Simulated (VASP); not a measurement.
# SnTe (P6_3/mmc) in VASP: single point with HSE06

Aim: the single point of SnTe with HSE06.

Program: VASP 6.6.1. These are calculated values, not measurements. Logs are shortened: lines on timing, memory, paths and dates and some standing lists are left out, and cuts for length are marked.

### 1 The cell of the first run

It takes space group P6_3/mmc (No. 194, hexagonal). Conventional cell: a = 5.388 Å, b = 5.388 Å, c = 6.424 Å, α = 90.00°, β = 90.00°, γ = 120.00°. Sn (site symmetry -6m2) has 5 Te at 3.11 to 3.21 Å within 4.1 Å. Within 4.1 Å of Te (site symmetry -6m2) lie 5 Sn at 3.11 to 3.21 Å.

### 2 Single point, HSE06

POSCAR reads:

```
SnTe
1.0
    5.3879010655      0.0000000000      0.0000000000
   -2.6939505327      4.6660591958      0.0000000000
    0.0000000000      0.0000000000      6.4239308375
Sn Te
2 2
Direct
    0.3333333333      0.6666666667      0.2500000000
    0.6666666667      0.3333333333      0.7500000000
    0.6666666667      0.3333333333      0.2500000000
    0.3333333333      0.6666666667      0.7500000000
```

INCAR.step1 reads:

```
SYSTEM = SnTe
PREC     = Accurate       ! precision mode
ENCUT    = 520            ! plane-wave cutoff, eV
EDIFF    = 1E-5           ! SCF threshold, eV
ISMEAR   = 1              ! smearing method
SIGMA    = 0.05           ! smearing width, eV
LREAL    = .False.        ! projectors in reciprocal space
LASPH    = .True.         ! aspherical terms in the spheres
NELM     = 100            ! most SCF steps
ALGO     = Normal         ! electronic algorithm
ISIF     = 2              ! what is computed and relaxed
LWAVE    = .True.         ! write WAVECAR
LCHARG   = .False.        ! write CHGCAR
GGA      = PE             ! functional
NBANDS   = 28             ! bands
KPAR     = 4
```

INCAR.step2 reads:

```
SYSTEM = SnTe
PREC     = Accurate       ! precision mode
ENCUT    = 520            ! plane-wave cutoff, eV
EDIFF    = 1E-7           ! SCF threshold, eV
ISMEAR   = 1              ! smearing method
SIGMA    = 0.05           ! smearing width, eV
LREAL    = .False.        ! projectors in reciprocal space
LASPH    = .True.         ! aspherical terms in the spheres
NELM     = 100            ! most SCF steps
ALGO     = Normal         ! electronic algorithm
ISIF     = 2              ! what is computed and relaxed
LWAVE    = .False.        ! write WAVECAR
LCHARG   = .False.        ! write CHGCAR
GGA      = PE             ! functional
LHFCALC  = .True.         ! exact exchange
HFSCREEN = 0.2079         ! screening, 1/A
PRECFOCK = Normal       
ISTART   = 1            
NBANDS   = 28             ! bands
KPAR     = 4
```

KPOINTS reads:

```
Automatic mesh
0
Gamma
  6 6 2
  0 0 0
```

Potentials or basis: VASP PAW PBE potentials, release 64 (Sn_d, Te).

Run with:

```
> cat potpaw_PBE.64/Sn_d/POTCAR potpaw_PBE.64/Te/POTCAR > POTCAR
> cp INCAR.step1 INCAR
> mpirun -np 4 vasp_std > vasp.out
> cp INCAR.step2 INCAR
> mpirun -np 4 vasp_std > vasp.out
```

OUTCAR:

```text
SYSTEM = SnTe
   PREC = Accurate
   ENCUT = 520
   EDIFF = 1E-7
   ISMEAR = 1
   LREAL = .False.
   LASPH = .True.
   NELM = 100
   ISIF = 2
   GGA = PE
   LHFCALC = .True.
   HFSCREEN = 0.2079
   PRECFOCK = Normal
   ISTART = 1

 ion  position               nearest neighbor table
   1  0.333  0.667  0.250-   3 3.11   3 3.11   3 3.11   4 3.21   4 3.21
   2  0.667  0.333  0.750-   4 3.11   4 3.11   4 3.11   3 3.21   3 3.21
   3  0.667  0.333  0.250-   1 3.11   1 3.11   1 3.11   2 3.21   2 3.21
   4  0.333  0.667  0.750-   2 3.11   2 3.11   2 3.11   1 3.21   1 3.21

  LATTYP: Found a hexagonal cell.
 ALAT       =     5.3879010655
 C/A-ratio  =     1.1922881952

  Lattice vectors:

 A1 = (   5.3879010655,   0.0000000000,   0.0000000000)
 A2 = (  -2.6939505327,   4.6660591958,   0.0000000000)
 A3 = (   0.0000000000,   0.0000000000,   6.4239308375)

Analysis of symmetry for initial positions (statically):
=====================================================================
 Subroutine PRICEL returns:
 Original cell was already a primitive cell.

 Routine SETGRP: Setting up the symmetry group for a
 hexagonal supercell.

 Subroutine GETGRP returns: Found 24 space group operations
 (whereof 12 operations were pure point group operations)
 out of a pool of 24 trial point group operations.

The static configuration has the point symmetry D_3d.
 The point group associated with its full space group is D_6h.

Analysis of symmetry for dynamics (positions and initial velocities):
=====================================================================
 Subroutine PRICEL returns:
 Original cell was already a primitive cell.

 Routine SETGRP: Setting up the symmetry group for a
 hexagonal supercell.

 Subroutine GETGRP returns: Found 24 space group operations
 (whereof 12 operations were pure point group operations)
 out of a pool of 24 trial point group operations.

The dynamic configuration has the point symmetry D_3d.
 The point group associated with its full space group is D_6h.

 Subroutine INISYM returns: Found 24 space group operations
 (whereof 12 operations are pure point group operations),
 and found     1 'primitive' translations

----------------------------------------------------------------------------------------

                                     Primitive cell

  volume of cell :     161.4993

  direct lattice vectors                    reciprocal lattice vectors
     5.387901066  0.000000000  0.000000000     0.185601032  0.107156806  0.000000000
    -2.693950533  4.666059196  0.000000000     0.000000000  0.214313612  0.000000000
     0.000000000  0.000000000  6.423930838     0.000000000  0.000000000  0.155667928

  length of vectors
     5.387901066  5.387901065  6.423930838     0.214313612  0.214313612  0.155667928

  position of ions in fractional coordinates (direct lattice)
     0.333333333  0.666666667  0.250000000
     0.666666667  0.333333333  0.750000000
     0.666666667  0.333333333  0.250000000
     0.333333333  0.666666667  0.750000000

  ion indices of the primitive-cell ions
   primitive index   ion index
                 1           1
                 2           2
                 3           3
                 4           4

----------------------------------------------------------------------------------------

 KPOINTS: Automatic mesh

Automatic generation of k-mesh.
 Grid dimensions read from file:
 generate k-points for:    6    6    2

 Generating k-lattice:

  Cartesian coordinates                     Fractional coordinates (reciprocal lattice)
     0.030933505  0.017859468  0.000000000     0.166666667 -0.000000000  0.000000000
     0.000000000  0.035718935  0.000000000     0.000000000  0.166666667  0.000000000
     0.000000000  0.000000000  0.077833964     0.000000000  0.000000000  0.500000000

  Length of vectors
     0.035718935  0.035718935  0.077833964

  Shift w.r.t. Gamma in fractional coordinates (k-lattice)
     0.000000000  0.000000000  0.000000000

 Subroutine IBZKPT returns following result:
 ===========================================

 Found     14 irreducible k-points:

 Following reciprocal coordinates:
            Coordinates               Weight
  0.000000  0.000000  0.000000      1.000000
  0.166667  0.000000  0.000000      6.000000
  0.333333  0.000000  0.000000      6.000000
  0.500000  0.000000  0.000000      3.000000
  0.166667  0.166667  0.000000      6.000000
  0.333333  0.166667  0.000000     12.000000
  0.333333  0.333333  0.000000      2.000000
  0.000000  0.000000  0.500000      1.000000
  0.166667  0.000000  0.500000      6.000000
  0.333333  0.000000  0.500000      6.000000
  0.500000  0.000000  0.500000      3.000000
  0.166667  0.166667  0.500000      6.000000
  0.333333  0.166667  0.500000     12.000000
  0.333333  0.333333  0.500000      2.000000
   k-points           NKPTS =     14   k-points in BZ     NKDIM =     72   number of bands    NBANDS=     28
   number of dos      NEDOS =    301   number of ions     NIONS =      4
   total plane-waves  NPLWV =  76800
   dimension x,y,z NGX =    40 NGY =   40 NGZ =   48
   dimension x,y,z NGXF=    80 NGYF=   80 NGZF=   96
   ions per type =               2   2
   NGX,Y,Z   is equivalent  to a cutoff of  12.34, 12.34, 12.42 a.u.
   NGXF,Y,Z  is equivalent  to a cutoff of  24.68, 24.68, 24.84 a.u.
 SYSTEM =  SnTe
   PREC   = accura    normal or accurate (medium, high low for compatibility)
   ISTART =      1    job   : 0-new  1-cont  2-samecut
   ICHARG =      0    charge: 1-file 2-atom 10-const
   ISPIN  =      1    spin polarized calculation?
   LNONCOLLINEAR =      F non collinear calculations
   LSORBIT =      F    spin-orbit coupling
   LASPH  =      T    aspherical Exc in radial PAW
   ENCUT  =  520.0 eV  38.22 Ry    6.18 a.u.  10.02 10.02 11.94*2*pi/ulx,y,z
   NELM   =    100;   NELMIN=  2; NELMDL=  0     # of ELM steps
   EDIFF  = 0.1E-06   stopping-criterion for ELM
   LREAL  =      F    real-space projection
   EDIFFG = 0.1E-05   stopping-criterion for IOM
   NSW    =      0    number of steps for IOM
   IBRION =     -1    ionic relax: 0-MD 1-quasi-New 2-CG
   NFREE  =      0    steps in history (QN), initial steepest desc. (CG)
   ISIF   =      2    stress and relaxation
   ISYM   =      3    0-nonsym 1-usesym 2-fastsym
   POTIM  = 0.5000    time-step for ionic-motion
   TEBEG  =    0.0;   TEEND  =   0.0 temperature during run
   PSTRESS=    0.0 pullay stress
   NELECT =      40.0000    total number of electrons
   NUPDOWN=      -1.0000    fix difference up-down
   EMIN   =  10.00;   EMAX   =-10.00  energy-range for DOS
   EFERMI =   0.00;   METHOD = LEGACY
   ISMEAR =     1;   SIGMA  =   0.05  broadening in eV -4-tet -1-fermi 0-gaus
   EFERMI_NEDOS =   21; number of points for ismear=-14 and -15
   IALGO  =     38    algorithm
   IMIX   =      1    mixing-type and parameters
     AMIX     =   0.40;   BMIX     =  1.00
     AMIX_MAG =   1.60;   BMIX_MAG =  1.00
  volume/ion in A,a.u.               =      40.37       272.46
  Fermi-wavevector in a.u.,A,eV,Ry     =   1.028106  1.942839 14.381387  1.057002
  Thomas-Fermi vector in A             =   2.162085
   LORBIT       =      0    0 simple, 1 ext, 2 COOP (PROOUT), +10 PAW based schemes
   GGA     = PE    functional components
   LHFCALC =     T    Hartree Fock is set to
   PRECFOCK=normal    Normal, Fast or Accurate (Low or Medium for compatibility)
   ENCUT4O =  -1.0   cutoff for four orbital integrals eV
   NKREDX  =     1    reduce k-point grid by
   NKREDY  =     1    reduce k-point grid by
   NKREDZ  =     1    reduce k-point grid by
   AEXX    =    0.2500 exact exchange contribution
   HFSCREEN=    0.2079 screening length (either q_TF or 0.3 A-1)
   HFSCREENC=   0.2079 screening length for correlation (either q_TF or 0.3 A-1)
   ENCUTFOCK=  -1.0 apply spherical cutoff to Coloumb kernel
   IVDW    =     0    specifies the selected vdW correction
   LEPSILON=     F    determine dielectric tensor
   LRPA    =     F    only Hartree local field effects (RPA)
 non-spin polarized calculation
 Methfessel and Paxton  Order N= 1 SIGMA  =   0.05
  energy-cutoff  :      520.00
  volume of cell :      161.50
 maximum number of plane-waves:      4374
  NGX = 32; NGY = 32; NGZ = 36

 number of electron      40.0000025 magnetization

 Free energy of the ion-electron system (eV)
  ---------------------------------------------------
  ext. energy  EPLUGINS =         0.00000000
  ---------------------------------------------------
  free energy    TOTEN  =       -17.09923190 eV

  energy without entropy =      -17.09939296  energy(sigma->0) =      -17.09928559

 E-fermi :   4.3762     XC(G=0):  -6.7952

 val. band max:        4.3340755277   @ k =   0.3333   0.3333   0.5000
 cond. band min:       5.0682554076   @ k =   0.3333   0.3333   0.5000
 fundamental gap:      0.7341798798
 Fermi energy:         4.3761696380

 k-point     1 :       0.0000    0.0000    0.0000
  band No.  band energies     occupation
      1     -19.9488      2.00000
      2     -19.9359      2.00000
      3     -19.9221      2.00000
      4     -19.9221      2.00000
      5     -19.9147      2.00000
      6     -19.9147      2.00000
[... 20 lines left out ...]
     27       9.4281      0.00000
     28       9.4281      0.00000

 k-point     2 :       0.1667    0.0000    0.0000
  band No.  band energies     occupation
      1     -19.9479      2.00000
      2     -19.9364      2.00000
      3     -19.9223      2.00000
      4     -19.9219      2.00000
      5     -19.9151      2.00000
      6     -19.9145      2.00000
[... 20 lines left out ...]
     27       9.4494      0.00000
     28       9.4858      0.00000

 k-point     3 :       0.3333    0.0000    0.0000
  band No.  band energies     occupation
      1     -19.9456      2.00000
      2     -19.9379      2.00000
      3     -19.9228      2.00000
      4     -19.9213      2.00000
      5     -19.9162      2.00000
      6     -19.9141      2.00000
[... 20 lines left out ...]
     27       9.2386      0.00000
     28      10.2588      0.00000

 k-point     4 :       0.5000    0.0000    0.0000
  band No.  band energies     occupation
      1     -19.9440      2.00000
      2     -19.9391      2.00000
      3     -19.9230      2.00000
      4     -19.9210      2.00000
      5     -19.9168      2.00000
      6     -19.9140      2.00000
[... 268 lines left out ...]
     27      10.8522      0.00000
     28      10.8522      0.00000

 k-point    13 :       0.3333    0.1667    0.5000
  band No.  band energies     occupation
      1     -19.9412      2.00000
      2     -19.9412      2.00000
      3     -19.9190      2.00000
      4     -19.9190      2.00000
      5     -19.9188      2.00000
      6     -19.9188      2.00000
[... 20 lines left out ...]
     27       9.8591      0.00000
     28       9.8591      0.00000

 k-point    14 :       0.3333    0.3333    0.5000
  band No.  band energies     occupation
      1     -19.9410      2.00000
      2     -19.9410      2.00000
      3     -19.9189      2.00000
      4     -19.9189      2.00000
      5     -19.9187      2.00000
      6     -19.9187      2.00000
[... 20 lines left out ...]
     27       9.7578      0.00000
     28       9.7578      0.00000

------------------------ aborting loop because EDIFF is reached ----------------------------------------

  FORCE on cell =-STRESS in cart. coord.  units (eV):
  Direction    XX          YY          ZZ          XY          YZ          ZX
  --------------------------------------------------------------------------------------
  -------------------------------------------------------------------------------------
  Total       -1.2654614     -1.2654614      3.0461392     -0.0000000      0.0000000     -0.0000000
  in kB      -12.5541922    -12.5541922     30.2196631     -0.0000000      0.0000000     -0.0000000
  external PRESSURE =       1.7037596 kB  Pullay stress =       0.0000000 kB

 VOLUME and BASIS-vectors are now :
 -----------------------------------------------------------------------------
  energy-cutoff  :      520.00
  volume of cell :      161.50
      direct lattice vectors                 reciprocal lattice vectors
     5.387901066  0.000000000  0.000000000     0.185601032  0.107156806  0.000000000
    -2.693950533  4.666059196  0.000000000     0.000000000  0.214313612  0.000000000
     0.000000000  0.000000000  6.423930838     0.000000000  0.000000000  0.155667928

 POSITION                                       TOTAL-FORCE (eV/Angst)
 -----------------------------------------------------------------------------------
     -0.00000      3.11071      1.60598        -0.000000      0.000000     -0.000000
      2.69395      1.55535      4.81795         0.000000      0.000000      0.000000
      2.69395      1.55535      1.60598         0.000000      0.000000      0.000000
     -0.00000      3.11071      4.81795        -0.000000     -0.000000      0.000000
 -----------------------------------------------------------------------------------
    total drift:                                0.000000      0.000000      0.000001

  FREE ENERGIE OF THE ION-ELECTRON SYSTEM (eV)
  ---------------------------------------------------
  free  energy   TOTEN  =       -17.0992319035 eV

  energy  without entropy=      -17.0993929565  energy(sigma->0) =      -17.09928559
```

Wall time 63 min (4 MPI ranks of Intel Xeon Platinum 8375C at 2.90GHz (Ice Lake), shared host); peak memory 0.47 GiB.

Results:

* Free energy: -17.0992 eV
* Pressure: 0.2 GPa
* Band gap on the k mesh: 0.73 eV

Stress tensor (GPa, compression positive):
```
-1.26  0.00  0.00
 0.00 -1.26  0.00
 0.00  0.00  3.02
```

Levels at points of the mesh, in eV from the valence-band top:
```tsv
k point	band 16	band 17	band 18	band 19	band 20	band 21	band 22	band 23	band 24	band 25
(0.00, 0.00, 0.00)	-3.96	-3.96	-2.44	-2.44	-2.37	0.83	0.83	2.63	2.63	4.00
(0.50, 0.00, 0.00)	-4.61	-3.69	-2.87	-2.68	-0.76	2.10	3.28	3.58	3.96	4.27
(0.00, 0.00, 0.50)	-3.27	-3.27	-3.27	-1.90	-1.90	1.39	1.39	1.39	1.39	2.18
(0.50, 0.00, 0.50)	-3.87	-2.37	-2.37	-1.01	-1.01	0.88	0.88	2.69	2.69	3.85
```

Caveat: the k points lie up to 0.49 Å⁻¹ apart; the PAW data sets were made with another functional, which shifts forces and pressure a little; spin-orbit coupling is left out, which moves the levels of the heavy elements. A k mesh can miss the band edges.
